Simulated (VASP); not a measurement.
# NdAgO4 (F-43m) in VASP: notebook, part 2 of 2

VASP 6.6.1. Earlier steps stand in the parts before.

**3. Single point, PBE**

This run uses another cell than the first one, of 12.74 Å³/atom.

INCAR

```
SYSTEM = NdAgO4
PREC = Accurate
ENCUT = 600
EDIFF = 1E-6
ISMEAR = 0
SIGMA = 0.1
LREAL = .False.
LASPH = .True.
NELM = 200
ALGO = Normal
ISIF = 2
LWAVE = .False.
LCHARG = .False.
GGA = PE
NBANDS = 32
GGA_COMPAT = .False.
LMAXMIX = 6
```

KPOINTS

```
regular mesh
0
Gamma
  4 4 4
  0 0 0
```

POSCAR

```
NdAgO4
1.0
    0.0000000000      3.3686058300      3.3686058300
    3.3686058300      0.0000000000      3.3686058300
    3.3686058300      3.3686058300      0.0000000000
Nd Ag O
1 1 4
Direct
    0.7500000000      0.7500000000      0.7500000000
    0.0000000000      0.0000000000      0.0000000000
    0.3748045600      0.3748045600      0.8755863300
    0.8755863300      0.3748045600      0.3748045600
    0.3748045600      0.3748045600      0.3748045600
    0.3748045600      0.8755863300      0.3748045600
```

Potentials or basis: VASP PAW PBE potentials, release 64 (Nd_3, Ag, O), 4f in core.

Launch:

```
> cat potpaw_PBE.64/Nd_3/POTCAR potpaw_PBE.64/Ag/POTCAR potpaw_PBE.64/O/POTCAR > POTCAR
> mpirun -np 1 vasp_std > vasp.out
```

OUTCAR:

```text
SYSTEM = NdAgO4
   PREC = Accurate
   ENCUT = 600
   EDIFF = 1E-6
   ISMEAR = 0
   LREAL = .False.
   LASPH = .True.
   NELM = 200
   ISIF = 2
   GGA = PE

 ion  position               nearest neighbor table
   1  0.750  0.750  0.750-   3 2.79   4 2.79   6 2.79   5 2.79   5 2.79   5 2.79   4 2.79   6 2.79
                             6 2.79   3 2.79   4 2.79   3 2.79   2 2.92   2 2.92   2 2.92   2 2.92
   2  0.000  0.000  0.000-   1 2.92   1 2.92   1 2.92   1 2.92
   3  0.375  0.375  0.876-   1 2.79   1 2.79   1 2.79
   4  0.876  0.375  0.375-   1 2.79   1 2.79   1 2.79
   5  0.375  0.375  0.375-   1 2.79   1 2.79   1 2.79
   6  0.375  0.876  0.375-   1 2.79   1 2.79   1 2.79

  LATTYP: Found a face centered cubic cell.
 ALAT       =     6.7372116600

  Lattice vectors:

 A1 = (   0.0000000000,   3.3686058300,   3.3686058300)
 A2 = (   3.3686058300,   0.0000000000,   3.3686058300)
 A3 = (   3.3686058300,   3.3686058300,   0.0000000000)

Analysis of symmetry for initial positions (statically):
=====================================================================
 Subroutine PRICEL returns:
 Original cell was already a primitive cell.

 Routine SETGRP: Setting up the symmetry group for a
 face centered cubic supercell.

 Subroutine GETGRP returns: Found 24 space group operations
 (whereof 24 operations were pure point group operations)
 out of a pool of 48 trial point group operations.

The static configuration has the point symmetry T_d .

Analysis of symmetry for dynamics (positions and initial velocities):
=====================================================================
 Subroutine PRICEL returns:
 Original cell was already a primitive cell.

 Routine SETGRP: Setting up the symmetry group for a
 face centered cubic supercell.

[... 114 lines left out ...]
     AMIX     =   0.40;   BMIX     =  1.00
     AMIX_MAG =   1.60;   BMIX_MAG =  1.00
  volume/ion in A,a.u.               =      12.74        85.99
  Fermi-wavevector in a.u.,A,eV,Ry     =   1.382082  2.611757 25.989190  1.910152
  Thomas-Fermi vector in A             =   2.506807
   LORBIT       =      0    0 simple, 1 ext, 2 COOP (PROOUT), +10 PAW based schemes
   GGA     = PE    functional components
   LHFCALC =     F    Hartree Fock is set to
   AEXX    =    0.0000 exact exchange contribution
   IVDW    =     0    specifies the selected vdW correction
   LEPSILON=     F    determine dielectric tensor
   LRPA    =     F    only Hartree local field effects (RPA)
 non-spin polarized calculation
 Gauss-broadening in eV      SIGMA  =   0.10
  energy-cutoff  :      600.00
  volume of cell :       76.45
 maximum number of plane-waves:      2637
 NGX is ok and might be reduce to    40
   NGX = 19   NGY = 19   NGZ = 19

 number of electron      45.9999998 magnetization

 Free energy of the ion-electron system (eV)
  ---------------------------------------------------
  ext. energy  EPLUGINS =         0.00000000
  ---------------------------------------------------
  free energy    TOTEN  =       -27.97078389 eV

  energy without entropy =      -27.95302487  energy(sigma->0) =      -27.96190438

 E-fermi :   4.2157     XC(G=0): -11.4467

 val. band max:        4.1421634131   @ k =   0.5000   0.0000   0.0000
 cond. band min:       4.2954842204   @ k =  -0.2500   0.5000   0.2500
 fundamental gap:      0.1533208073
 Fermi energy:         4.2156699872

 k-point     1 :       0.0000    0.0000    0.0000
  band No.  band energies     occupation
      1     -33.5205      2.00000
      2     -14.5982      2.00000
      3     -14.5982      2.00000
      4     -14.5982      2.00000
      5     -14.3390      2.00000
      6     -11.8872      2.00000
[... 269 lines left out ...]
     31      11.6868      0.00000
     32      11.9932      0.00000

------------------------ aborting loop because EDIFF is reached ----------------------------------------

  FORCE on cell =-STRESS in cart. coord.  units (eV):
  Direction    XX          YY          ZZ          XY          YZ          ZX
  --------------------------------------------------------------------------------------
  -------------------------------------------------------------------------------------
  Total       -3.5967299     -3.5967299     -3.5967299      0.0000000      0.0000000      0.0000000
  in kB      -75.3768225    -75.3768225    -75.3768225      0.0000000      0.0000000      0.0000000
  external PRESSURE =     -75.3768225 kB  Pullay stress =       0.0000000 kB

 VOLUME and BASIS-vectors are now :
 -----------------------------------------------------------------------------
  energy-cutoff  :      600.00
  volume of cell :       76.45
      direct lattice vectors                 reciprocal lattice vectors
     0.000000000  3.368605830  3.368605830    -0.148429358  0.148429358  0.148429358
     3.368605830  0.000000000  3.368605830     0.148429358 -0.148429358  0.148429358
     3.368605830  3.368605830  0.000000000     0.148429358  0.148429358 -0.148429358

 POSITION                                       TOTAL-FORCE (eV/Angst)
 -----------------------------------------------------------------------------------
      5.05291      5.05291      5.05291         0.000000     -0.000000     -0.000000
      0.00000      0.00000      0.00000         0.000000     -0.000000     -0.000000
      4.21207      4.21207      2.52514        -0.158850     -0.158850      0.158850
      2.52514      4.21207      4.21207         0.158850     -0.158850     -0.158850
      2.52514      2.52514      2.52514         0.158850      0.158850      0.158850
      4.21207      2.52514      4.21207        -0.158850      0.158850     -0.158850
 -----------------------------------------------------------------------------------
    total drift:                               -0.000079     -0.000079     -0.000079

  FREE ENERGIE OF THE ION-ELECTRON SYSTEM (eV)
  ---------------------------------------------------
  free  energy   TOTEN  =       -27.9707838948 eV

  energy  without entropy=      -27.9530248655  energy(sigma->0) =      -27.96190438
```

OSZICAR:

```text
N       E                     dE             d eps       ncg     rms          rms(c)
DAV:   1     0.375862148052E+03    0.37586E+03   -0.26264E+04   512   0.159E+03
DAV:   2    -0.670696257303E+01   -0.38257E+03   -0.35835E+03   592   0.373E+02
DAV:   3    -0.311364648269E+02   -0.24430E+02   -0.23644E+02   672   0.953E+01
DAV:   4    -0.318588324550E+02   -0.72237E+00   -0.72077E+00   704   0.126E+01
DAV:   5    -0.318637497010E+02   -0.49172E-02   -0.49171E-02   608   0.963E-01    0.191E+01
DAV:   6    -0.362604009887E+02   -0.43967E+01   -0.13914E+02   584   0.778E+01    0.289E+01
DAV:   7    -0.292408889844E+02    0.70195E+01   -0.17605E+01   512   0.238E+01    0.950E+00
DAV:   8    -0.282643130420E+02    0.97658E+00   -0.21912E+00   528   0.103E+01    0.422E+00
DAV:   9    -0.279960563084E+02    0.26826E+00   -0.47463E-01   624   0.629E+00    0.174E+00
DAV:  10    -0.279699923062E+02    0.26064E-01   -0.18986E-01   696   0.386E+00    0.320E-01
DAV:  11    -0.279708456172E+02   -0.85331E-03   -0.28557E-02   528   0.132E+00    0.213E-01
DAV:  12    -0.279709026550E+02   -0.57038E-04   -0.30246E-03   624   0.472E-01    0.111E-01
DAV:  13    -0.279708377480E+02    0.64907E-04   -0.82488E-04   560   0.331E-01    0.595E-02
DAV:  14    -0.279707938075E+02    0.43940E-04   -0.16990E-04   544   0.813E-02    0.298E-02
DAV:  15    -0.279707831573E+02    0.10650E-04   -0.46146E-05   560   0.810E-02    0.845E-03
DAV:  16    -0.279707842898E+02   -0.11325E-05   -0.78419E-06   472   0.159E-02    0.465E-03
DAV:  17    -0.279707838948E+02    0.39497E-06   -0.80806E-07   264   0.992E-03
   1 F= -.27970784E+02 E0= -.27961904E+02  d E =-.177590E-01
```

stdout:

```text
POSCAR found type information on POSCAR NdAgO
 POSCAR found :  3 types and       6 ions
 scaLAPACK will be used
 LDA part: xc-table for (Slater+PW92), standard interpolation
 POSCAR, INCAR and KPOINTS ok, starting setup
 FFT: planning ... GRIDC
 FFT: planning ... GRID_SOFT
 FFT: planning ... GRID
 WAVECAR not read
 entering main loop
```

Run time: 18 s. Hardware: 1 thread of Intel Xeon 6975P-C (Granite Rapids), shared host; peak memory 0.25 GiB.

What came out:

```
Free energy            : -27.9708 eV
Pressure               : -7.5 GPa
Largest force          : 0.275 eV/Å
Band gap on the k mesh : zero (bands 23 and 24 overlap by 0.03 eV)
```

Forces on the atoms (eV/Å):
```
Nd   0.000  0.000  0.000
Ag   0.000  0.000  0.000
O   -0.159 -0.159  0.159
O    0.159 -0.159 -0.159
O    0.159  0.159  0.159
O   -0.159  0.159 -0.159
```

Levels at points of the mesh, in eV from the Fermi level:
| k point | band 21 | band 22 | band 23 | band 24 | band 25 | band 26 |
| --- | --- | --- | --- | --- | --- | --- |
| (0.00, 0.00, 0.00) | -0.10 | -0.10 | 0.11 | 0.63 | 0.63 | 0.63 |
| (0.50, 0.00, 0.00) | -1.48 | -1.48 | -0.07 | 0.55 | 0.55 | 1.11 |
| (0.50, 0.50, 0.00) | -1.72 | -1.72 | -1.09 | 0.43 | 0.43 | 2.13 |

Caveat: the k points lie up to 0.40 Å⁻¹ apart; spin-orbit coupling is left out, which moves the levels of the heavy elements; the 4f electrons are frozen in the core, so they carry no moment and show no levels; the run has no spin polarisation. With open d or f shells a metallic result of PBE can be an artefact of self-interaction; +U or a hybrid may open a gap.

**4. Relaxation of cell and atoms, PBE**

This run uses another cell than the first one, of 12.74 Å³/atom.

INCAR

```
SYSTEM = NdAgO4
  PREC = Accurate
  ENCUT = 600
  EDIFF = 1E-7
  ISMEAR = 0
  SIGMA = 0.1
  LREAL = .False.
  LASPH = .True.
  NELM = 200
  ALGO = Normal
  ISIF = 3
  LWAVE = .False.
  LCHARG = .False.
  GGA = PE
  IBRION = 2
  NSW = 90
  EDIFFG = -0.04
  GGA_COMPAT = .False.
  NELMIN = 4
  LMAXMIX = 6
```

KPOINTS is that of step 3.

POSCAR is that of step 3.

Launch:

```
> cat potpaw_PBE.64/Nd_3/POTCAR potpaw_PBE.64/Ag/POTCAR potpaw_PBE.64/O/POTCAR > POTCAR
> mpirun -np 1 vasp_std > vasp.out
```

It took 58 s on 1 thread of Intel Xeon 6975P-C (Granite Rapids), shared host; peak memory 0.26 GiB.

It converged, with:

* Free energy: -28.1094 eV
* Relaxed volume: 11.90 Å³/atom
* Relaxed cell: a = 4.656 Å, b = 4.656 Å, c = 4.656 Å, α = 60.00°, β = 60.00°, γ = 60.00°
* Space group after relaxing (to 0.1 Å): F-43m (No. 216)
* Energy gained by relaxing: 23.1 meV/atom
* Ionic steps: 5
* Pressure after relaxing: -0.1 GPa
* Largest force after relaxing: 0.026 eV/Å
* Band gap on the k mesh: zero (bands 23 and 24 overlap by 0.23 eV)

Forces on the atoms (eV/Å):
```
Nd   0.000  0.000  0.000
Ag   0.000  0.000  0.000
O   -0.015 -0.015  0.015
O    0.015 -0.015 -0.015
O    0.015  0.015  0.015
O   -0.015  0.015 -0.015
```

The path:
```csv
step,energy change (eV),largest force (eV/Å),pressure (GPa),volume (Å³)
1,0.0000,0.2751,-7.55,76.45
2,-0.1284,0.0349,2.48,70.00
3,-0.1376,0.0924,0.14,71.23
4,-0.1376,0.0969,-0.05,71.33
5,-0.1386,0.0261,-0.12,71.39
```

Final structure:
```
Nd Ag O
1.0
     0.00000    3.29261    3.29261
     3.29261    0.00000    3.29261
     3.29261    3.29261    0.00000
Nd Ag O
1 1 4
Direct
  0.75000 0.75000 0.75000
  0.00000 0.00000 0.00000
  0.37607 0.37607 0.87179
  0.87179 0.37607 0.37607
  0.37607 0.37607 0.37607
  0.37607 0.87179 0.37607
```

Levels at points of the mesh, in eV from the Fermi level:
```tsv
k point	band 19	band 20	band 21	band 22	band 23	band 24	band 25	band 26	band 27
(0.00, 0.00, 0.00)	-2.26	-0.13	-0.13	-0.13	0.31	0.69	0.69	0.69	4.35
(0.50, 0.00, 0.00)	-2.26	-1.81	-1.55	-1.55	-0.09	0.61	0.61	1.17	4.53
(0.50, 0.50, 0.00)	-2.53	-2.45	-1.87	-1.87	-1.21	0.47	0.47	2.30	3.87
```

Caveat: the k points lie up to 0.41 Å⁻¹ apart in the final cell; spin-orbit coupling is left out, which moves the levels of the heavy elements; the 4f electrons are frozen in the core, so they carry no moment and show no levels; the run has no spin polarisation. Spin polarisation is off, so any magnetic state and its effect on volume and gap are missing.

**5. Summary**

| task | cell | gap on the mesh (eV) | pressure (GPa) | largest force (eV/Å) |
| --- | --- | --- | --- | --- |
| single point | a = 4.660 Å, angles 60.0°, 6 atoms, atomic positions A | none | -0.3 | 0.01 |
| single point | a = 4.764 Å, angles 60.0°, 6 atoms, atomic positions B | none | -7.5 | 0.28 |
| relaxation of cell and atoms | relaxed from a = 4.764 Å, angles 60.0°, 6 atoms, atomic positions B | none | -0.1 | 0.03 |

Alike in all rows: level PBE; potentials or basis VASP PAW PBE potentials, release 64 (Nd_3, Ag, O), 4f in core; no spin polarisation; k mesh 4 × 4 × 4; cutoff (eV) 600; smearing gaussian 0.1 eV.

Caveats: all runs use coarse meshes; spin-orbit coupling is left out, which moves the levels of the heavy elements; the 4f electrons are frozen in the core, so they carry no moment and show no levels; the run has no spin polarisation.

Total energies depend on the potentials used, so only differences within one code and one set of settings carry meaning.
